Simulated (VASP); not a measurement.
# SnWO5 (P1) in VASP: single point with PBEsol

Aim: the single point of SnWO5 with PBEsol.

Program: VASP 6.6.1. These are calculated values, not measurements. Logs are shortened: lines on timing, memory, paths and dates and some standing lists are left out, and cuts for length are marked.

## (1) The cell of the first run

The typed cell holds 7 atoms: a = 3.769 Å, b = 3.818 Å, c = 6.729 Å, α = 89.81°, β = 81.33°, γ = 89.92°.

## (2) Single point, PBEsol

Input file INCAR:

```
ALGO     = Normal         # electronic algorithm
EDIFF    = 1E-6           # SCF threshold, eV
ENCUT    = 520            # plane-wave cutoff, eV
GGA      = PS             # functional
ISIF     = 2              # what is computed and relaxed
ISMEAR   = -1             # smearing method
LASPH    = T              # aspherical terms in the spheres
LCHARG   = F              # write CHGCAR
LREAL    = F              # projectors in reciprocal space
LWAVE    = F              # write WAVECAR
NBANDS   = 38             # bands
NELM     = 60             # most SCF steps
PREC     = Accurate       # precision mode
SIGMA    = 0.05           # smearing width, eV
```

Input file KPOINTS:

```
k-points
0
Gamma
  6 6 4
```

Input file POSCAR:

```
SnWO5
1.0
    3.7588863752      0.0023144327      0.2706966184
    0.0026480528      3.8181117755      0.0054317145
    0.5337684619      0.0119835721      6.7082062317
Sn W O
1 1 5
Direct
    0.5543955291      0.2380961885     -0.0551801172
    0.1677486565      0.1812405741      0.5047930207
    0.1798651202      0.7160570156      0.5152102431
    0.1052208929      0.2323908320      0.8100481672
    0.2650449857      0.2281359177      0.2373825592
    0.6692694130      0.2248080595      0.5488224165
   -0.3652469230     -0.2631804299     -0.0172102708
```

Potentials or basis: VASP PAW PBE potentials, release 64 (Sn_d, W_sv, O).

Started as:

```
> cat potpaw_PBE.64/Sn_d/POTCAR potpaw_PBE.64/W_sv/POTCAR potpaw_PBE.64/O/POTCAR > POTCAR
> mpirun -np 1 vasp_std > vasp.out
```

OUTCAR:

```text
EDIFF = 1E-6
   ENCUT = 520
   GGA = PS
   ISIF = 2
   ISMEAR = -1
   LASPH = T
   LREAL = F
   NELM = 60
   PREC = Accurate

 ion  position               nearest neighbor table
   1  0.554  0.238  0.945-   7 1.95   7 1.96   4 2.04   5 2.10   4 2.14   6 2.64   2 3.48   2 3.50

   2  0.168  0.181  0.505-   3 1.78   5 1.79   6 1.86   6 1.96   4 2.04   3 2.04   1 3.48   1 3.50

   3  0.180  0.716  0.515-   2 1.78   2 2.04
   4  0.105  0.232  0.810-   1 2.04   2 2.04   1 2.14
   5  0.265  0.228  0.237-   2 1.79   1 2.10
   6  0.669  0.225  0.549-   2 1.86   2 1.96   1 2.64
   7  0.635  0.737  0.983-   1 1.95   1 1.96

  LATTYP: Found a triclinic cell.
 ALAT       =     6.7294192338
 B/A-ratio  =     0.5600218196
 C/A-ratio  =     0.5673768307
 COS(alpha) =     0.0014080748
 COS(beta)  =     0.0032539145
 COS(gamma) =     0.1507175006

  Lattice vectors:

 A1 = (   0.5337684619,   0.0119835721,   6.7082062317)
 A2 = (   3.7588863752,   0.0023144327,   0.2706966184)
 A3 = (   0.0026480528,   3.8181117755,   0.0054317145)

Analysis of symmetry for initial positions (statically):
=====================================================================
 Subroutine PRICEL returns:
 Original cell was already a primitive cell.

 Routine SETGRP: Setting up the symmetry group for a
 triclinic supercell.

 Subroutine GETGRP returns: Found  1 space group operations
 (whereof  1 operations were pure point group operations)
 out of a pool of  2 trial point group operations.

The static configuration has the point symmetry C_1 .

Analysis of symmetry for dynamics (positions and initial velocities):
=====================================================================
 Subroutine PRICEL returns:
 Original cell was already a primitive cell.

 Routine SETGRP: Setting up the symmetry group for a
 triclinic supercell.

 Subroutine GETGRP returns: Found  1 space group operations
 (whereof  1 operations were pure point group operations)
 out of a pool of  2 trial point group operations.

The dynamic configuration has the point symmetry C_1 .

 Subroutine INISYM returns: Found  1 space group operations
 (whereof  1 operations are pure point group operations),
 and found     1 'primitive' translations

----------------------------------------------------------------------------------------

                                     Primitive cell

  volume of cell :      95.7232

  direct lattice vectors                    reciprocal lattice vectors
     3.758886375  0.002314433  0.270696618     0.267569544 -0.000155285 -0.021290091
     0.002648053  3.818111775  0.005431715    -0.000128305  0.261910307 -0.000457669
     0.533768462  0.011983572  6.708206232    -0.010797145 -0.000205806  0.149930638

  length of vectors
     3.768621604  3.818116557  6.729419234     0.268415263  0.261910738  0.150319051

  position of ions in fractional coordinates (direct lattice)
     0.554395529  0.238096189  0.944819883
     0.167748657  0.181240574  0.504793021
     0.179865120  0.716057016  0.515210243
     0.105220893  0.232390832  0.810048167
     0.265044986  0.228135918  0.237382559
     0.669269413  0.224808059  0.548822417
     0.634753077  0.736819570  0.982789729

  ion indices of the primitive-cell ions
   primitive index   ion index
                 1           1
                 2           2
                 3           3
                 4           4
                 5           5
                 6           6
                 7           7

----------------------------------------------------------------------------------------

 KPOINTS: k-points

Automatic generation of k-mesh.
 Grid dimensions read from file:
 generate k-points for:    6    6    4

 Generating k-lattice:

  Cartesian coordinates                     Fractional coordinates (reciprocal lattice)
     0.044594924 -0.000025881 -0.003548349     0.166666667  0.000000000  0.000000000
    -0.000021384  0.043651718 -0.000076278     0.000000000  0.166666667  0.000000000
    -0.002699286 -0.000051451  0.037482660     0.000000000 -0.000000000  0.250000000

  Length of vectors
     0.044735877  0.043651790  0.037579763

  Shift w.r.t. Gamma in fractional coordinates (k-lattice)
     0.000000000  0.000000000  0.000000000

 Subroutine IBZKPT returns following result:
 ===========================================

 Found     76 irreducible k-points:

 Following reciprocal coordinates:
            Coordinates               Weight
  0.000000  0.000000  0.000000      1.000000
  0.166667  0.000000  0.000000      2.000000
  0.333333  0.000000  0.000000      2.000000
  0.500000  0.000000  0.000000      1.000000
  0.000000  0.166667  0.000000      2.000000
  0.166667  0.166667  0.000000      2.000000
[... 16 lines left out ...]
  0.333333  0.000000  0.250000      2.000000
  0.500000  0.000000  0.250000      2.000000
 [... further k-points ...]
   k-points           NKPTS =     76   k-points in BZ     NKDIM =     76   number of bands    NBANDS=     38
   number of dos      NEDOS =    301   number of ions     NIONS =      7
   total plane-waves  NPLWV =  39200
   dimension x,y,z NGX =    28 NGY =   28 NGZ =   50
   dimension x,y,z NGXF=    56 NGYF=   56 NGZF=  100
   ions per type =               1   1   5
   NGX,Y,Z   is equivalent  to a cutoff of  12.35, 12.19, 12.35 a.u.
   NGXF,Y,Z  is equivalent  to a cutoff of  24.70, 24.38, 24.70 a.u.
 SYSTEM =  unknown system
   PREC   = accura    normal or accurate (medium, high low for compatibility)
   ISTART =      0    job   : 0-new  1-cont  2-samecut
   ICHARG =      2    charge: 1-file 2-atom 10-const
   ISPIN  =      1    spin polarized calculation?
   LNONCOLLINEAR =      F non collinear calculations
   LSORBIT =      F    spin-orbit coupling
   LASPH  =      T    aspherical Exc in radial PAW
   ENCUT  =  520.0 eV  38.22 Ry    6.18 a.u.   7.01  7.10 12.51*2*pi/ulx,y,z
   NELM   =     60;   NELMIN=  2; NELMDL= -5     # of ELM steps
   EDIFF  = 0.1E-05   stopping-criterion for ELM
   LREAL  =      F    real-space projection
   EDIFFG = 0.1E-04   stopping-criterion for IOM
   NSW    =      0    number of steps for IOM
   IBRION =     -1    ionic relax: 0-MD 1-quasi-New 2-CG
   NFREE  =      0    steps in history (QN), initial steepest desc. (CG)
   ISIF   =      2    stress and relaxation
   ISYM   =      2    0-nonsym 1-usesym 2-fastsym
   POTIM  = 0.5000    time-step for ionic-motion
   TEBEG  =    0.0;   TEEND  =   0.0 temperature during run
   PSTRESS=    0.0 pullay stress
   NELECT =      58.0000    total number of electrons
   NUPDOWN=      -1.0000    fix difference up-down
   EMIN   =  10.00;   EMAX   =-10.00  energy-range for DOS
   EFERMI =   0.00;   METHOD = LEGACY
   ISMEAR =    -1;   SIGMA  =   0.05  broadening in eV -4-tet -1-fermi 0-gaus
   EFERMI_NEDOS =   21; number of points for ismear=-14 and -15
   IALGO  =     38    algorithm
   IMIX   =      4    mixing-type and parameters
     AMIX     =   0.40;   BMIX     =  1.00
     AMIX_MAG =   1.60;   BMIX_MAG =  1.00
  volume/ion in A,a.u.               =      13.67        92.28
  Fermi-wavevector in a.u.,A,eV,Ry     =   1.385304  2.617845 26.110492  1.919067
  Thomas-Fermi vector in A             =   2.509727
   LORBIT       =      0    0 simple, 1 ext, 2 COOP (PROOUT), +10 PAW based schemes
   GGA     = PS    functional components
   LHFCALC =     F    Hartree Fock is set to
   AEXX    =    0.0000 exact exchange contribution
   IVDW    =     0    specifies the selected vdW correction
   LEPSILON=     F    determine dielectric tensor
   LRPA    =     F    only Hartree local field effects (RPA)
 non-spin polarized calculation
  energy-cutoff  :      520.00
  volume of cell :       95.72
 maximum number of plane-waves:      2598
   NGX = 15   NGY = 15   NGZ = 25

 number of electron      58.0000003 magnetization

 Free energy of the ion-electron system (eV)
  ---------------------------------------------------
  ext. energy  EPLUGINS =         0.00000000
  ---------------------------------------------------
  free energy    TOTEN  =       -56.71501852 eV

  energy without entropy =      -56.71499538  energy(sigma->0) =      -56.71500695

 E-fermi :   3.7177     XC(G=0): -10.3093

 val. band max:        3.3022528575   @ k =   0.5000   0.5000   0.5000
 cond. band min:       4.0770104108   @ k =   0.0000   0.0000   0.0000
 fundamental gap:      0.7747575533
 Fermi energy:         3.7177334062

 k-point     1 :       0.0000    0.0000    0.0000
  band No.  band energies     occupation
      1     -71.9904      2.00000
      2     -36.2978      2.00000
      3     -36.2716      2.00000
      4     -36.2389      2.00000
      5     -17.9042      2.00000
      6     -17.5112      2.00000
[... 30 lines left out ...]
     37      11.3239      0.00000
     38      13.1468      0.00000

 k-point     2 :       0.1667    0.0000    0.0000
  band No.  band energies     occupation
      1     -71.9902      2.00000
      2     -36.3185      2.00000
      3     -36.2707      2.00000
      4     -36.2389      2.00000
      5     -17.8870      2.00000
      6     -17.5143      2.00000
[... 30 lines left out ...]
     37      11.2873      0.00000
     38      13.3962      0.00000

 k-point     3 :       0.3333    0.0000    0.0000
  band No.  band energies     occupation
      1     -71.9898      2.00000
      2     -36.3606      2.00000
      3     -36.2687      2.00000
      4     -36.2379      2.00000
      5     -17.8530      2.00000
      6     -17.5383      2.00000
[... 30 lines left out ...]
     37      11.8124      0.00000
[... 781 lines left out ...]
 k-point    23 :       0.3333    0.0000    0.2500
  band No.  band energies     occupation
      1     -71.9898      2.00000
      2     -36.3606      2.00000
      3     -36.2687      2.00000
      4     -36.2379      2.00000
      5     -17.8542      2.00000
      6     -17.5597      2.00000
[... 30 lines left out ...]
     37      12.1580      0.00000
     38      13.2293      0.00000

 k-point    24 :       0.5000    0.0000    0.2500
  band No.  band energies     occupation
      1     -71.9896      2.00000
      2     -36.3816      2.00000
      3     -36.2677      2.00000
      4     -36.2372      2.00000
      5     -17.8347      2.00000
      6     -17.5792      2.00000
[... 30 lines left out ...]
     37      12.7197      0.00000
     38      13.4017      0.00000

 [... further k-points ...]

------------------------ aborting loop because EDIFF is reached ----------------------------------------

  FORCE on cell =-STRESS in cart. coord.  units (eV):
  Direction    XX          YY          ZZ          XY          YZ          ZX
  --------------------------------------------------------------------------------------
  -------------------------------------------------------------------------------------
  Total        0.7374829      0.8937698      0.8162089     -0.0263730     -0.0559005     -0.0527047
  in kB       12.3436972     14.9595664     13.6613818     -0.4414205     -0.9356398     -0.8821497
  external PRESSURE =      13.6548818 kB  Pullay stress =       0.0000000 kB

 VOLUME and BASIS-vectors are now :
 -----------------------------------------------------------------------------
  energy-cutoff  :      520.00
  volume of cell :       95.72
      direct lattice vectors                 reciprocal lattice vectors
     3.758886375  0.002314433  0.270696618     0.267569544 -0.000155285 -0.021290091
     0.002648053  3.818111775  0.005431715    -0.000128305  0.261910307 -0.000457669
     0.533768462  0.011983572  6.708206232    -0.010797145 -0.000205806  0.149930638

 POSITION                                       TOTAL-FORCE (eV/Angst)
 -----------------------------------------------------------------------------------
      2.58886      0.92168      6.48941         0.009775      0.001998      0.014924
      0.90047      0.69843      3.43265         0.070403      0.276488      0.231986
      0.95299      2.74058      3.50871         0.007454     -0.325443      0.008851
      0.82851      0.89724      5.46372        -0.019202      0.002545      0.048530
      1.12359      0.87451      1.66540         0.036930      0.025467     -0.338176
      2.80925      0.86647      3.86400        -0.117293      0.018245      0.023364
      2.91250      2.82651      6.76858         0.011932      0.000700      0.010522
 -----------------------------------------------------------------------------------
    total drift:                               -0.000360     -0.000320     -0.000626

  FREE ENERGIE OF THE ION-ELECTRON SYSTEM (eV)
  ---------------------------------------------------
  free  energy   TOTEN  =       -56.7150185171 eV

  energy  without entropy=      -56.7149953830  energy(sigma->0) =      -56.71500695
```

It took 4.1 min on 1 thread of Intel Xeon 8481C, shared host; peak memory 0.37 GiB.

Results:

```
Free energy            : -56.7150 eV
Pressure               : 1.4 GPa
Largest force          : 0.368 eV/Å
Band gap on the k mesh : 0.77 eV (least direct gap 1.27 eV)
```

Forces in eV/Å, atoms in the order of the input:
```
Sn   0.010  0.002  0.015
W    0.070  0.276  0.232
O    0.007 -0.325  0.009
O   -0.019  0.003  0.049
O    0.037  0.025 -0.338
O   -0.117  0.018  0.023
O    0.012  0.001  0.011
```

Levels at points of the mesh, in eV from the valence-band top:
```
           k point  band 25  band 26  band 27  band 28  band 29  band 30  band 31  band 32  band 33  band 34
(0.00, 0.00, 0.00)    -2.27    -2.14    -1.34    -1.16    -0.50     0.77     1.42     2.72     2.81     5.40
(0.50, 0.00, 0.00)    -2.40    -1.87    -1.72    -1.13    -0.77     2.63     2.91     3.51     3.66     5.93
(0.00, 0.50, 0.00)    -2.28    -2.08    -1.50    -0.90    -0.08     2.59     3.72     4.33     4.46     5.63
(0.50, 0.50, 0.00)    -1.49    -1.35    -1.03    -0.80    -0.12     3.07     4.29     4.61     5.68     7.00
(0.00, 0.00, 0.50)    -2.29    -2.15    -1.50    -1.38    -0.55     0.83     2.09     2.76     2.80     5.37
(0.50, 0.00, 0.50)    -2.46    -2.18    -1.54    -0.96    -0.67     2.24     2.57     3.29     4.57     6.11
(0.00, 0.50, 0.50)    -2.36    -1.62    -1.24    -0.90    -0.14     2.62     3.72     4.16     4.33     6.43
(0.50, 0.50, 0.50)    -1.78    -1.28    -1.08    -0.97     0.00     3.22     4.24     4.61     6.52     6.88
```

Caveat: the PAW data sets were made with another functional, which shifts forces and pressure a little; spin-orbit coupling is left out, which moves the levels of the heavy elements.
